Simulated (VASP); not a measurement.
# ReP (Fm-3m) in VASP: a series of runs, part 2 of 2

VASP 6.6.1. The steps go on from the part before.

### Step 3. Single point, PBE (15.32 Å³/atom)

This run uses another cell than the first one, of 15.32 Å³/atom.

INCAR

```
SYSTEM = ReP
PREC = Accurate
ENCUT = 600
EDIFF = 1E-6
ISMEAR = 0
SIGMA = 0.05
LREAL = .FALSE.
LASPH = .TRUE.
NELM = 120
ALGO = Normal
ISIF = 2
LWAVE = .FALSE.
LCHARG = .FALSE.
GGA = PE
NBANDS = 13
GGA_COMPAT = .FALSE.
```

KPOINTS

```
Automatic mesh
0
G
  12 12 12
  0 0 0
```

POSCAR

```
ReP
1.0
    0.0000000000      2.4835147887      2.4835147887
    2.4835147887      0.0000000000      2.4835147887
    2.4835147887      2.4835147887      0.0000000000
Re P
1 1
Direct
    0.5000000000      0.5000000000      0.5000000000
    0.0000000000      0.0000000000      0.0000000000
```

Potentials or basis: VASP PAW PBE potentials, release 64 (Re, P).

On the command line:

```sh
$ cat potpaw_PBE.64/Re/POTCAR potpaw_PBE.64/P/POTCAR > POTCAR
$ mpirun -np 1 vasp_std > vasp.out
```

OUTCAR:

```text
SYSTEM = ReP
   PREC = Accurate
   ENCUT = 600
   EDIFF = 1E-6
   ISMEAR = 0
   LREAL = .FALSE.
   LASPH = .TRUE.
   NELM = 120
   ISIF = 2
   GGA = PE

 ion  position               nearest neighbor table
   1  0.500  0.500  0.500-   2 2.48   2 2.48   2 2.48   2 2.48   2 2.48   2 2.48
   2  0.000  0.000  0.000-   1 2.48   1 2.48   1 2.48   1 2.48   1 2.48   1 2.48

  LATTYP: Found a face centered cubic cell.
 ALAT       =     4.9670295774

  Lattice vectors:

 A1 = (   0.0000000000,   2.4835147887,   2.4835147887)
 A2 = (   2.4835147887,   0.0000000000,   2.4835147887)
 A3 = (   2.4835147887,   2.4835147887,   0.0000000000)

Analysis of symmetry for initial positions (statically):
=====================================================================
 Subroutine PRICEL returns:
 Original cell was already a primitive cell.

 Routine SETGRP: Setting up the symmetry group for a
 face centered cubic supercell.

 Subroutine GETGRP returns: Found 48 space group operations
 (whereof 48 operations were pure point group operations)
 out of a pool of 48 trial point group operations.

The static configuration has the point symmetry O_h .

Analysis of symmetry for dynamics (positions and initial velocities):
=====================================================================
 Subroutine PRICEL returns:
 Original cell was already a primitive cell.

 Routine SETGRP: Setting up the symmetry group for a
 face centered cubic supercell.

 Subroutine GETGRP returns: Found 48 space group operations
 (whereof 48 operations were pure point group operations)
 out of a pool of 48 trial point group operations.

The dynamic configuration has the point symmetry O_h .

 Subroutine INISYM returns: Found 48 space group operations
 (whereof 48 operations are pure point group operations),
 and found     1 'primitive' translations

----------------------------------------------------------------------------------------

                                     Primitive cell

  volume of cell :      30.6359

  direct lattice vectors                    reciprocal lattice vectors
     0.000000000  2.483514789  2.483514789    -0.201327571  0.201327571  0.201327571
     2.483514789  0.000000000  2.483514789     0.201327571 -0.201327571  0.201327571
     2.483514789  2.483514789  0.000000000     0.201327571  0.201327571 -0.201327571

  length of vectors
     3.512220297  3.512220297  3.512220297     0.348709582  0.348709582  0.348709582

  position of ions in fractional coordinates (direct lattice)
     0.500000000  0.500000000  0.500000000
     0.000000000  0.000000000  0.000000000

  ion indices of the primitive-cell ions
   primitive index   ion index
                 1           1
                 2           2

----------------------------------------------------------------------------------------

 KPOINTS: Automatic mesh

Automatic generation of k-mesh.
 Grid dimensions read from file:
 generate k-points for:   12   12   12

 Generating k-lattice:

  Cartesian coordinates                     Fractional coordinates (reciprocal lattice)
    -0.016777298  0.016777298  0.016777298     0.083333333  0.000000000  0.000000000
     0.016777298 -0.016777298  0.016777298     0.000000000  0.083333333  0.000000000
     0.016777298  0.016777298 -0.016777298     0.000000000  0.000000000  0.083333333

  Length of vectors
     0.029059132  0.029059132  0.029059132

  Shift w.r.t. Gamma in fractional coordinates (k-lattice)
[... 37 lines left out ...]
   dimension x,y,z NGX =    28 NGY =   28 NGZ =   28
   dimension x,y,z NGXF=    56 NGYF=   56 NGZF=   56
   ions per type =               1   1
   NGX,Y,Z   is equivalent  to a cutoff of  13.25, 13.25, 13.25 a.u.
   NGXF,Y,Z  is equivalent  to a cutoff of  26.51, 26.51, 26.51 a.u.
 SYSTEM =  ReP
   PREC   = accura    normal or accurate (medium, high low for compatibility)
   ISTART =      0    job   : 0-new  1-cont  2-samecut
   ICHARG =      2    charge: 1-file 2-atom 10-const
   ISPIN  =      1    spin polarized calculation?
   LNONCOLLINEAR =      F non collinear calculations
   LSORBIT =      F    spin-orbit coupling
   LASPH  =      T    aspherical Exc in radial PAW
   ENCUT  =  600.0 eV  44.10 Ry    6.64 a.u.   7.01  7.01  7.01*2*pi/ulx,y,z
   NELM   =    120;   NELMIN=  2; NELMDL= -5     # of ELM steps
   EDIFF  = 0.1E-05   stopping-criterion for ELM
   LREAL  =      F    real-space projection
   EDIFFG = 0.1E-04   stopping-criterion for IOM
   NSW    =      0    number of steps for IOM
   IBRION =     -1    ionic relax: 0-MD 1-quasi-New 2-CG
   NFREE  =      0    steps in history (QN), initial steepest desc. (CG)
   ISIF   =      2    stress and relaxation
   ISYM   =      2    0-nonsym 1-usesym 2-fastsym
   POTIM  = 0.5000    time-step for ionic-motion
   TEBEG  =    0.0;   TEEND  =   0.0 temperature during run
   PSTRESS=    0.0 pullay stress
   NELECT =      12.0000    total number of electrons
   NUPDOWN=      -1.0000    fix difference up-down
   EMIN   =  10.00;   EMAX   =-10.00  energy-range for DOS
   EFERMI =   0.00;   METHOD = LEGACY
   ISMEAR =     0;   SIGMA  =   0.05  broadening in eV -4-tet -1-fermi 0-gaus
   EFERMI_NEDOS =   21; number of points for ismear=-14 and -15
   IALGO  =     38    algorithm
   IMIX   =      4    mixing-type and parameters
     AMIX     =   0.40;   BMIX     =  1.00
     AMIX_MAG =   1.60;   BMIX_MAG =  1.00
  volume/ion in A,a.u.               =      15.32       103.37
  Fermi-wavevector in a.u.,A,eV,Ry     =   1.197821  2.263553 19.521293  1.434775
  Thomas-Fermi vector in A             =   2.333726
   LORBIT       =      0    0 simple, 1 ext, 2 COOP (PROOUT), +10 PAW based schemes
   GGA     = PE    functional components
   LHFCALC =     F    Hartree Fock is set to
   AEXX    =    0.0000 exact exchange contribution
   IVDW    =     0    specifies the selected vdW correction
   LEPSILON=     F    determine dielectric tensor
   LRPA    =     F    only Hartree local field effects (RPA)
 non-spin polarized calculation
 Gauss-broadening in eV      SIGMA  =   0.05
  energy-cutoff  :      600.00
  volume of cell :       30.64
 maximum number of plane-waves:      1036
   NGX = 13   NGY = 13   NGZ = 13

 number of electron      12.0000001 magnetization

 Free energy of the ion-electron system (eV)
  ---------------------------------------------------
  ext. energy  EPLUGINS =         0.00000000
  ---------------------------------------------------
  free energy    TOTEN  =       -16.54565272 eV

  energy without entropy =      -16.54274259  energy(sigma->0) =      -16.54419765

 E-fermi :   8.5819     XC(G=0): -12.2509

 val. band max:        8.5739435947   @ k =   0.5000   0.2500   0.0000
 cond. band min:       8.5842870904   @ k =   0.3333   0.0833   0.0000
 fundamental gap:      0.0103434956
 Fermi energy:         8.5818852312

 k-point     1 :       0.0000    0.0000    0.0000
  band No.  band energies     occupation
      1      -5.7433      2.00000
      2       5.9074      2.00000
      3       5.9074      2.00000
      4       5.9074      2.00000
      5       6.2910      2.00000
      6       6.2910      2.00000
      7       8.2949      2.00000
      8       8.2949      2.00000
      9       8.2949      2.00000
     10      14.2737      0.00000
     11      17.6331      0.00000
     12      21.7961      0.00000
     13      21.7961      0.00000
[... 354 lines left out ...]
  band No.  band energies     occupation
      1      -2.6848      2.00000
      2       0.7491      2.00000
      3       3.2011      2.00000
      4       3.4219      2.00000
      5       8.1423      2.00000
      6       8.2243      2.00000
      7       8.7570      0.00000
      8      11.9589      0.00000
      9      13.4744      0.00000
     10      13.4970      0.00000
     11      17.0124      0.00000
     12      17.5303      0.00000
     13      19.1802      0.00000

 [... further k-points ...]

------------------------ aborting loop because EDIFF is reached ----------------------------------------

  FORCE on cell =-STRESS in cart. coord.  units (eV):
  Direction    XX          YY          ZZ          XY          YZ          ZX
  --------------------------------------------------------------------------------------
  -------------------------------------------------------------------------------------
  Total       -1.0724293     -1.0724293     -1.0724293     -0.0000000     -0.0000000      0.0000000
  in kB      -56.0852941    -56.0852941    -56.0852941     -0.0000000     -0.0000000      0.0000000
  external PRESSURE =     -56.0852941 kB  Pullay stress =       0.0000000 kB

 VOLUME and BASIS-vectors are now :
 -----------------------------------------------------------------------------
  energy-cutoff  :      600.00
  volume of cell :       30.64
      direct lattice vectors                 reciprocal lattice vectors
     0.000000000  2.483514789  2.483514789    -0.201327571  0.201327571  0.201327571
     2.483514789  0.000000000  2.483514789     0.201327571 -0.201327571  0.201327571
     2.483514789  2.483514789  0.000000000     0.201327571  0.201327571 -0.201327571

 POSITION                                       TOTAL-FORCE (eV/Angst)
 -----------------------------------------------------------------------------------
      2.48351      2.48351      2.48351         0.000000      0.000000      0.000000
      0.00000      0.00000      0.00000        -0.000000      0.000000     -0.000000
 -----------------------------------------------------------------------------------
    total drift:                                0.000000      0.000000      0.000000

  FREE ENERGIE OF THE ION-ELECTRON SYSTEM (eV)
  ---------------------------------------------------
  free  energy   TOTEN  =       -16.5456527189 eV

  energy  without entropy=      -16.5427425905  energy(sigma->0) =      -16.54419765
```

OSZICAR:

```text
N       E                     dE             d eps       ncg     rms          rms(c)
DAV:   1     0.260152459504E+02    0.26015E+02   -0.60164E+03  3096   0.109E+03
DAV:   2    -0.162966821965E+02   -0.42312E+02   -0.38927E+02  3166   0.219E+02
DAV:   3    -0.174786270942E+02   -0.11819E+01   -0.11752E+01  2744   0.381E+01
DAV:   4    -0.174837764540E+02   -0.51494E-02   -0.51369E-02  2809   0.182E+00
DAV:   5    -0.174838639104E+02   -0.87456E-04   -0.87442E-04  2570   0.208E-01    0.274E+01
DAV:   6    -0.166232411742E+02    0.86062E+00   -0.41245E+00  3148   0.431E+01    0.748E+00
DAV:   7    -0.165652993709E+02    0.57942E-01   -0.37294E-01  3159   0.112E+01    0.644E+00
DAV:   8    -0.165460341670E+02    0.19265E-01   -0.59595E-02  3207   0.493E+00    0.363E-01
DAV:   9    -0.165456894072E+02    0.34476E-03   -0.16437E-03  3033   0.724E-01    0.243E-01
DAV:  10    -0.165456605043E+02    0.28903E-04   -0.36382E-04  3103   0.340E-01    0.156E-02
DAV:  11    -0.165456550552E+02    0.54491E-05   -0.83788E-06  2868   0.255E-02    0.111E-02
DAV:  12    -0.165456530101E+02    0.20451E-05   -0.32295E-07  1511   0.199E-02    0.221E-03
DAV:  13    -0.165456527189E+02    0.29119E-06   -0.19797E-07  1236   0.388E-03
   1 F= -.16545653E+02 E0= -.16544198E+02  d E =-.291013E-02
```

Run time: 59 s. Hardware: 1 thread of Intel Xeon 8259CL, shared host; peak memory 0.18 GiB.

Results:

| Item | Value |
| --- | --- |
| Free energy | -16.5457 eV |
| Pressure | -5.6 GPa |
| Band gap on the k mesh | zero (bands 6 and 7 overlap by 0.79 eV) |

Caveat: the cell stands under tension; spin-orbit coupling is left out, which moves the levels of the heavy elements.

### Step 4. Single point, PBE, non-collinear spin, zero start, spin-orbit coupling

INCAR

```
SYSTEM = ReP
PREC = Accurate
ENCUT = 600
EDIFF = 1E-6
ISMEAR = 0
SIGMA = 0.05
LREAL = .False.
LASPH = .True.
NELM = 200
ALGO = Normal
ISIF = 2
LWAVE = .False.
LCHARG = .False.
LNONCOLLINEAR = .True.
MAGMOM = 0 0 0 0 0 0
LORBIT = 11
LSORBIT = .True.
GGA_COMPAT = .False.
LORBMOM = .True.
LMAXMIX = 4
GGA = PE
NBANDS = 24
```

KPOINTS

```
Automatic mesh
0
Gamma
  12 12 12
  0 0 0
```

POSCAR

```
ReP
1.0
    0.0000000000      2.4579799456      2.4579799456
    2.4579799456      0.0000000000      2.4579799456
    2.4579799456      2.4579799456      0.0000000000
Re P
1 1
Direct
    0.5000000000      0.5000000000      0.5000000000
    0.0000000000      0.0000000000      0.0000000000
```

On the command line:

```sh
$ cat potpaw_PBE.64/Re/POTCAR potpaw_PBE.64/P/POTCAR > POTCAR
$ mpirun -np 1 vasp_ncl > vasp.out
```

Run time: 4.7 min. Hardware: 1 thread of Intel Xeon 8259CL, shared host; peak memory 0.3 GiB.

It converged, with:

- Free energy: -16.8848 eV
- Pressure: 2.3 GPa
- Net moment: 0.00 μB per cell
- Valence electrons inside the program's atomic spheres: Re 5.97; P 2.49

Moments on the atoms (μB; x, y, z):
```
Re  0.00 0.00 0.00
P   0.00 0.00 0.00
```

### Step 5. Overview

```csv
spin,cell,gap on the mesh (eV),pressure (GPa)
off,"a = 3.476 Å, angles 60.0°, 2 atoms",none,0.9
off,"a = 3.512 Å, angles 60.0°, 2 atoms",none,-5.6
"non-collinear, zero start, SOC","a = 3.476 Å, angles 60.0°, 2 atoms",-,2.3
```

Alike in all rows: task single point; level PBE; potentials or basis VASP PAW PBE potentials, release 64 (Re, P); k mesh 12 × 12 × 12; cutoff (eV) 600; smearing gaussian 0.05 eV.

Caveats: spin-orbit coupling is left out, which moves the levels of the heavy elements (at least some runs); the cell stands under tension (at least some runs).

Absolute energies hang on the potentials; compare differences alone.

The gap in the log of VASP goes by the Fermi energy; the results here count the filled bands.